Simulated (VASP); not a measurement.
# InGaAs2 (P1) in VASP: single point with PBEsol

Aim: the single point of InGaAs2 with PBEsol.

Program: VASP 6.6.1. These are calculated values, not measurements. Logs are shortened: lines on timing, memory, paths and dates and some standing lists are left out, and cuts for length are marked.

### 1 The cell of the first run

The typed cell holds 4 atoms: a = 4.144 Å, b = 4.144 Å, c = 5.904 Å, α = 90.00°, β = 90.00°, γ = 90.00°.

### 2 Single point, PBEsol (atoms moved at random)

INCAR reads:

```
SYSTEM = InGaAs2
PREC = Accurate
ENCUT = 500
EDIFF = 1E-6
ISMEAR = 0
SIGMA = 0.15
LREAL = .False.
LASPH = .True.
NELM = 120
ALGO = Normal
ISIF = 2
LWAVE = .False.
LCHARG = .False.
GGA = PS
NBANDS = 26
GGA_COMPAT = .False.
```

KPOINTS reads:

```
regular mesh
0
Gamma
  8 8 6
  0 0 0
```

POSCAR reads:

```
InGaAs2
1.0
    4.1441162567      0.0000000000      0.0000000000
    0.0000000000      4.1441162567      0.0000000000
    0.0000000000      0.0000000000      5.9039978377
In Ga As
1 1 2
Direct
    0.0201455426      0.0051012109      0.5051727642
    0.4907778127      0.4909241124      0.0050183934
    0.4940904000      0.0012417463      0.7675869646
   -0.0050137554      0.5027329304      0.2222218778
```

Potentials or basis: VASP PAW PBE potentials, release 64 (In_d, Ga_d, As).

On the command line:

```console
$ cat potpaw_PBE.64/In_d/POTCAR potpaw_PBE.64/Ga_d/POTCAR potpaw_PBE.64/As/POTCAR > POTCAR
$ mpirun -np 1 vasp_std > vasp.out
```

OUTCAR:

```text
SYSTEM = InGaAs2
   PREC = Accurate
   ENCUT = 500
   EDIFF = 1E-6
   ISMEAR = 0
   LREAL = .False.
   LASPH = .True.
   NELM = 120
   ISIF = 2
   GGA = PS

 ion  position               nearest neighbor table
   1  0.020  0.005  0.505-   3 2.50   4 2.66   4 2.67   3 2.67
   2  0.491  0.491  0.005-   4 2.42   4 2.45   3 2.47   3 2.54
   3  0.494  0.001  0.768-   2 2.47   1 2.50   2 2.54   1 2.67
   4  0.995  0.503  0.222-   2 2.42   2 2.45   1 2.66   1 2.67

  LATTYP: Found a simple tetragonal cell.
 ALAT       =     4.1441162567
 C/A-ratio  =     1.4246699349

  Lattice vectors:

 A1 = (   4.1441162567,   0.0000000000,   0.0000000000)
 A2 = (   0.0000000000,   4.1441162567,   0.0000000000)
 A3 = (   0.0000000000,   0.0000000000,   5.9039978377)

Analysis of symmetry for initial positions (statically):
=====================================================================
 Subroutine PRICEL returns:
 Original cell was already a primitive cell.

 Routine SETGRP: Setting up the symmetry group for a
 simple tetragonal supercell.

 Subroutine GETGRP returns: Found  1 space group operations
 (whereof  1 operations were pure point group operations)
 out of a pool of 16 trial point group operations.

The static configuration has the point symmetry C_1 .

Analysis of symmetry for dynamics (positions and initial velocities):
=====================================================================
 Subroutine PRICEL returns:
 Original cell was already a primitive cell.

 Routine SETGRP: Setting up the symmetry group for a
 simple tetragonal supercell.

 Subroutine GETGRP returns: Found  1 space group operations
 (whereof  1 operations were pure point group operations)
 out of a pool of 16 trial point group operations.

The dynamic configuration has the point symmetry C_1 .

 Subroutine INISYM returns: Found  1 space group operations
 (whereof  1 operations are pure point group operations),
 and found     1 'primitive' translations

----------------------------------------------------------------------------------------

                                     Primitive cell

  volume of cell :     101.3935

  direct lattice vectors                    reciprocal lattice vectors
     4.144116257  0.000000000  0.000000000     0.241305972  0.000000000  0.000000000
     0.000000000  4.144116257  0.000000000     0.000000000  0.241305972  0.000000000
     0.000000000  0.000000000  5.903997838     0.000000000  0.000000000  0.169376756

  length of vectors
     4.144116257  4.144116257  5.903997838     0.241305972  0.241305972  0.169376756

  position of ions in fractional coordinates (direct lattice)
     0.020145543  0.005101211  0.505172764
     0.490777813  0.490924112  0.005018393
     0.494090400  0.001241746  0.767586965
     0.994986245  0.502732930  0.222221878

  ion indices of the primitive-cell ions
   primitive index   ion index
                 1           1
                 2           2
                 3           3
                 4           4

----------------------------------------------------------------------------------------

 KPOINTS: regular mesh

Automatic generation of k-mesh.
 Grid dimensions read from file:
 generate k-points for:    8    8    6

 Generating k-lattice:

  Cartesian coordinates                     Fractional coordinates (reciprocal lattice)
     0.030163246  0.000000000  0.000000000     0.125000000  0.000000000  0.000000000
     0.000000000  0.030163246  0.000000000     0.000000000  0.125000000  0.000000000
     0.000000000  0.000000000  0.028229459     0.000000000  0.000000000  0.166666667

  Length of vectors
     0.030163246  0.030163246  0.028229459

  Shift w.r.t. Gamma in fractional coordinates (k-lattice)
     0.000000000  0.000000000  0.000000000

 Subroutine IBZKPT returns following result:
 ===========================================

 Found    196 irreducible k-points:

 Following reciprocal coordinates:
            Coordinates               Weight
  0.000000  0.000000  0.000000      1.000000
  0.125000  0.000000  0.000000      2.000000
  0.000000  0.125000  0.000000      2.000000
  0.250000  0.000000  0.000000      2.000000
  0.000000  0.250000  0.000000      2.000000
  0.375000  0.000000  0.000000      2.000000
[... 16 lines left out ...]
 -0.250000  0.250000  0.000000      2.000000
  0.375000  0.250000  0.000000      2.000000
 [... further k-points ...]
   k-points           NKPTS =    196   k-points in BZ     NKDIM =    196   number of bands    NBANDS=     26
   number of dos      NEDOS =    301   number of ions     NIONS =      4
   total plane-waves  NPLWV =  43200
   dimension x,y,z NGX =    30 NGY =   30 NGZ =   48
   dimension x,y,z NGXF=    60 NGYF=   60 NGZF=   96
   ions per type =               1   1   2
   NGX,Y,Z   is equivalent  to a cutoff of  12.03, 12.03, 13.52 a.u.
   NGXF,Y,Z  is equivalent  to a cutoff of  24.07, 24.07, 27.03 a.u.
 SYSTEM =  InGaAs2
   PREC   = accura    normal or accurate (medium, high low for compatibility)
   ISTART =      0    job   : 0-new  1-cont  2-samecut
   ICHARG =      2    charge: 1-file 2-atom 10-const
   ISPIN  =      1    spin polarized calculation?
   LNONCOLLINEAR =      F non collinear calculations
   LSORBIT =      F    spin-orbit coupling
   LASPH  =      T    aspherical Exc in radial PAW
   ENCUT  =  500.0 eV  36.75 Ry    6.06 a.u.   7.56  7.56 10.76*2*pi/ulx,y,z
   NELM   =    120;   NELMIN=  2; NELMDL= -5     # of ELM steps
   EDIFF  = 0.1E-05   stopping-criterion for ELM
   LREAL  =      F    real-space projection
   EDIFFG = 0.1E-04   stopping-criterion for IOM
   NSW    =      0    number of steps for IOM
   IBRION =     -1    ionic relax: 0-MD 1-quasi-New 2-CG
   NFREE  =      0    steps in history (QN), initial steepest desc. (CG)
   ISIF   =      2    stress and relaxation
   ISYM   =      2    0-nonsym 1-usesym 2-fastsym
   POTIM  = 0.5000    time-step for ionic-motion
   TEBEG  =    0.0;   TEEND  =   0.0 temperature during run
   PSTRESS=    0.0 pullay stress
   NELECT =      36.0000    total number of electrons
   NUPDOWN=      -1.0000    fix difference up-down
   EMIN   =  10.00;   EMAX   =-10.00  energy-range for DOS
   EFERMI =   0.00;   METHOD = LEGACY
   ISMEAR =     0;   SIGMA  =   0.15  broadening in eV -4-tet -1-fermi 0-gaus
   EFERMI_NEDOS =   21; number of points for ismear=-14 and -15
   IALGO  =     38    algorithm
   IMIX   =      4    mixing-type and parameters
     AMIX     =   0.40;   BMIX     =  1.00
     AMIX_MAG =   1.60;   BMIX_MAG =  1.00
  volume/ion in A,a.u.               =      25.35       171.06
  Fermi-wavevector in a.u.,A,eV,Ry     =   1.159237  2.190641 18.283930  1.343831
  Thomas-Fermi vector in A             =   2.295832
   LORBIT       =      0    0 simple, 1 ext, 2 COOP (PROOUT), +10 PAW based schemes
   GGA     = PS    functional components
   LHFCALC =     F    Hartree Fock is set to
   AEXX    =    0.0000 exact exchange contribution
   IVDW    =     0    specifies the selected vdW correction
   LEPSILON=     F    determine dielectric tensor
   LRPA    =     F    only Hartree local field effects (RPA)
 non-spin polarized calculation
 Gauss-broadening in eV      SIGMA  =   0.15
  energy-cutoff  :      500.00
  volume of cell :      101.39
 maximum number of plane-waves:      2602
   NGX = 15   NGY = 15   NGZ = 21

 number of electron      36.0000016 magnetization

 Free energy of the ion-electron system (eV)
  ---------------------------------------------------
  ext. energy  EPLUGINS =         0.00000000
  ---------------------------------------------------
  free energy    TOTEN  =       -17.41243419 eV

  energy without entropy =      -17.41178625  energy(sigma->0) =      -17.41211022

 E-fermi :   4.2410     XC(G=0):  -9.4733

 val. band max:        4.2269276864   @ k =   0.0000   0.0000   0.0000
 cond. band min:       4.5351040679   @ k =   0.0000   0.5000   0.5000
 fundamental gap:      0.3081763815
 Fermi energy:         4.2409605964

 k-point     1 :       0.0000    0.0000    0.0000
  band No.  band energies     occupation
      1     -10.8418      2.00000
      2     -10.7704      2.00000
      3     -10.7608      2.00000
      4     -10.7302      2.00000
      5     -10.6950      2.00000
      6     -10.3805      2.00000
[... 18 lines left out ...]
     25      11.2743      0.00000
     26      13.2249      0.00000

 k-point     2 :       0.1250    0.0000    0.0000
  band No.  band energies     occupation
      1     -10.8385      2.00000
      2     -10.7748      2.00000
      3     -10.7601      2.00000
      4     -10.7288      2.00000
      5     -10.6961      2.00000
      6     -10.3773      2.00000
[... 18 lines left out ...]
     25      11.9200      0.00000
     26      12.4679      0.00000

 k-point     3 :       0.0000    0.1250    0.0000
  band No.  band energies     occupation
      1     -10.8390      2.00000
      2     -10.7700      2.00000
      3     -10.7669      2.00000
      4     -10.7282      2.00000
      5     -10.6960      2.00000
      6     -10.3741      2.00000
[... 18 lines left out ...]
     25      11.9225      0.00000
     26      12.4809      0.00000

 k-point     4 :       0.2500    0.0000    0.0000
  band No.  band energies     occupation
      1     -10.8317      2.00000
      2     -10.7840      2.00000
      3     -10.7588      2.00000
      4     -10.7253      2.00000
      5     -10.6989      2.00000
      6     -10.3768      2.00000
[... 18 lines left out ...]
     25      11.3848      0.00000
     26      11.5597      0.00000
[... 496 lines left out ...]
      1     -10.8272      2.00000
      2     -10.7965      2.00000
      3     -10.7591      2.00000
      4     -10.7217      2.00000
      5     -10.7031      2.00000
      6     -10.3587      2.00000
[... 18 lines left out ...]
     25      10.3823      0.00000
     26      10.5832      0.00000

 k-point    23 :      -0.2500    0.2500    0.0000
  band No.  band energies     occupation
      1     -10.8273      2.00000
      2     -10.7964      2.00000
      3     -10.7593      2.00000
      4     -10.7217      2.00000
      5     -10.7031      2.00000
      6     -10.3591      2.00000
[... 18 lines left out ...]
     25      10.3784      0.00000
     26      10.5811      0.00000

 k-point    24 :       0.3750    0.2500    0.0000
  band No.  band energies     occupation
      1     -10.8279      2.00000
      2     -10.8036      2.00000
      3     -10.7526      2.00000
      4     -10.7194      2.00000
      5     -10.7064      2.00000
      6     -10.3706      2.00000
[... 18 lines left out ...]
     25      11.0906      0.00000
     26      11.5185      0.00000

 [... further k-points ...]

------------------------ aborting loop because EDIFF is reached ----------------------------------------

  FORCE on cell =-STRESS in cart. coord.  units (eV):
  Direction    XX          YY          ZZ          XY          YZ          ZX
  --------------------------------------------------------------------------------------
  -------------------------------------------------------------------------------------
  Total        1.2052536     -0.7622789      0.2307228     -0.0312603      0.1767898      0.8612339
  in kB       19.0449116    -12.0452119      3.6457856     -0.4939618      2.7935588     13.6088573
  external PRESSURE =       3.5484951 kB  Pullay stress =       0.0000000 kB

 VOLUME and BASIS-vectors are now :
 -----------------------------------------------------------------------------
  energy-cutoff  :      500.00
  volume of cell :      101.39
      direct lattice vectors                 reciprocal lattice vectors
     4.144116257  0.000000000  0.000000000     0.241305972  0.000000000  0.000000000
     0.000000000  4.144116257  0.000000000     0.000000000  0.241305972  0.000000000
     0.000000000  0.000000000  5.903997838     0.000000000  0.000000000  0.169376756

 POSITION                                       TOTAL-FORCE (eV/Angst)
 -----------------------------------------------------------------------------------
      0.08349      0.02114      2.98254        -0.912829     -0.026327     -0.634676
      2.03384      2.03445      0.02963         0.090876      0.257101     -0.469943
      2.04757      0.00515      4.53183         0.909537     -0.266381      0.407860
      4.12334      2.08338      1.31200        -0.087584      0.035607      0.696760
 -----------------------------------------------------------------------------------
    total drift:                                0.000257      0.000604     -0.000098

  FREE ENERGIE OF THE ION-ELECTRON SYSTEM (eV)
  ---------------------------------------------------
  free  energy   TOTEN  =       -17.4124341910 eV

  energy  without entropy=      -17.4117862464  energy(sigma->0) =      -17.41211022
```

It took 6.1 min on 1 thread of Oxide Virtual Turin-like, shared host; peak memory 0.54 GiB.

What came out:

```yaml
Free_energy: -17.4124 eV
Pressure: 0.4 GPa
Largest_force: 1.112 eV/Å
Band_gap_on_the_k_mesh: 0.06 eV (least direct gap 0.21 eV)
```

Forces in eV/Å, atoms in the order of the input:
```
In  -0.913 -0.026 -0.635
Ga   0.091  0.257 -0.470
As   0.910 -0.266  0.408
As  -0.088  0.036  0.697
```

Levels at points of the mesh, in eV from the valence-band top:
| k point | band 16 | band 17 | band 18 | band 19 | band 20 | band 21 |
| --- | --- | --- | --- | --- | --- | --- |
| (0.00, 0.00, 0.00) | -0.38 | -0.27 | -0.15 | 0.06 | 1.31 | 1.72 |
| (0.50, 0.00, 0.00) | -3.06 | -1.48 | -0.82 | 2.00 | 3.06 | 4.66 |
| (0.00, 0.50, 0.00) | -3.04 | -1.75 | -0.99 | 1.75 | 2.89 | 4.53 |
| (0.50, 0.50, 0.00) | -2.65 | -2.58 | -2.38 | 1.22 | 1.25 | 1.41 |
| (0.00, 0.00, 0.50) | -1.96 | -1.33 | -1.22 | 1.64 | 1.86 | 2.65 |
| (0.50, 0.00, 0.50) | -1.32 | -1.23 | -0.73 | 0.54 | 0.99 | 4.18 |
| (0.00, 0.50, 0.50) | -1.20 | -1.08 | -0.81 | 0.36 | 0.85 | 3.86 |
| (0.50, 0.50, 0.50) | -3.35 | -3.22 | -3.14 | 4.10 | 4.12 | 4.22 |

Caveat: the cell differs from its parent crystal (atoms moved at random); the smearing spreads over this small gap; semilocal functionals underestimate gaps, and a narrow one can read as zero; the PAW data sets were made with another functional, which shifts forces and pressure a little; spin-orbit coupling is left out, which moves the levels of the heavy elements. A k mesh can miss the band edges.

The gap in the log of VASP goes by the Fermi energy; the results here count the filled bands.